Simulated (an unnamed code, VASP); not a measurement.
## One calculation of Ge2Sb2Se, two programs

The input INCAR:

```
PREC     = Accurate       # precision mode
ENCUT    = 600            # plane-wave cutoff, eV
EDIFF    = 1E-6           # SCF threshold, eV
ISMEAR   = 0              # smearing method
SIGMA    = 0.15           # smearing width, eV
LREAL    = F              # projectors in reciprocal space
LASPH    = T              # aspherical terms in the spheres
NELM     = 60             # most SCF steps
ALGO     = Normal         # electronic algorithm
ISIF     = 3              # what is computed and relaxed
LWAVE    = F              # write WAVECAR
LCHARG   = F              # write CHGCAR
GGA      = PE             # functional
IBRION   = 2              # ionic algorithm
NSW      = 36             # ionic steps
EDIFFG   = -0.08          # ionic threshold
```

Contents of KPOINTS:

```
Automatic mesh
0
Gamma
  1 4 4
```

POSCAR

```
Ge2Sb2Se
1.0
   10.6000000000      0.0000000000      0.0000000000
    0.0000000000      1.9750000000      3.4200000000
    0.0000000000     -1.9750000000      3.4200000000
Ge Sb Se
2 2 1
Direct
    0.8020000000      0.0000000000      0.0000000000
    0.1980000000      0.0000000000      0.0000000000
    0.3250000000      0.6667000000      0.6667000000
    0.6750000000      0.6667000000      0.6667000000
    0.0000000000      0.8300000000      0.8300000000
```

Input for the unnamed code:

```yaml
crystal:
  lattice:
    - [10.6, 0.0, 0.0]
    - [0.0, 1.975, 3.42]
    - [0.0, -1.975, 3.42]
  atoms:
    - { symbol: Ge, position: [0.802, 0.0, 0.0] }
    - { symbol: Ge, position: [0.198, 0.0, 0.0] }
    - { symbol: Sb, position: [0.325, 0.6667, 0.6667] }
    - { symbol: Sb, position: [0.675, 0.6667, 0.6667] }
    - { symbol: Se, position: [0.0, 0.83, 0.83] }
basis:
  ecutwfc: 420
kpoints:
  mp_grid: { grid: [1, 4, 4] }
hamiltonian:
  xc: pbe
scf:
  occupations: { method: gaussian, width: 0.15 }
  lower_state_search: "off"
output:
  forces: true
  stress: true
  eigenvalues: true
relax:
  adjacent_minimum: "off"
  f_tol: 0.08
  max_steps: 16
  cell: { stress_tol: 0.8 }
```

Alike in both runs: task relaxation of cell and atoms; functional PBE; k mesh 1 × 4 × 4; occupations gaussian, width 0.15 eV; no spin polarisation.

|  | VASP | unnamed code |
| --- | --- | --- |
| version | VASP 6.6.1 | unnamed code |
| potentials or method | VASP PAW PBE potentials, release 64 (Ge_d, Sb, Se), cutoff 600 eV | scalar-relativistic, plane waves, PAW |
| valence electrons in the cell | 44 | 74 |

|  | VASP | unnamed code | unnamed code less VASP |
| --- | --- | --- | --- |
| gap on the k mesh at the Fermi level, each at its own relaxed structure (eV) | none | none | - |
| relaxed volume (Å³/atom) | 33.87 | 33.40 | -0.462 |
| relaxed cell length with the largest relative difference (Å) | 11.068 | 10.961 | -0.1065 |

A gap of «none» marks a metal or a gap that the smearing closes. VASP's potentials hold 44 valence electrons a cell and the unnamed code's 74, so a difference there can come from the potentials and not from the codes.

The k mesh is coarse, so the values compare programs but aren't converged. Neither program's run includes spin-orbit coupling. Noted on VASP's run: the volume moved by over 15 %.

Time and hardware:

- unnamed code: 25 s of wall time on 1 thread of an Intel Xeon Platinum 8259CL (Skylake/Cascade Lake), started by `dft run input.yaml --threads 1 --pin off --max-ram 2560MiB --backend cpu --events-out ev --progress --plain --runs-dir out`.

Each time is that of a single run on a host shared with other jobs, which can slow it. The unnamed code's time covers its whole relaxation, of 5 steps. The unnamed code was a development build.
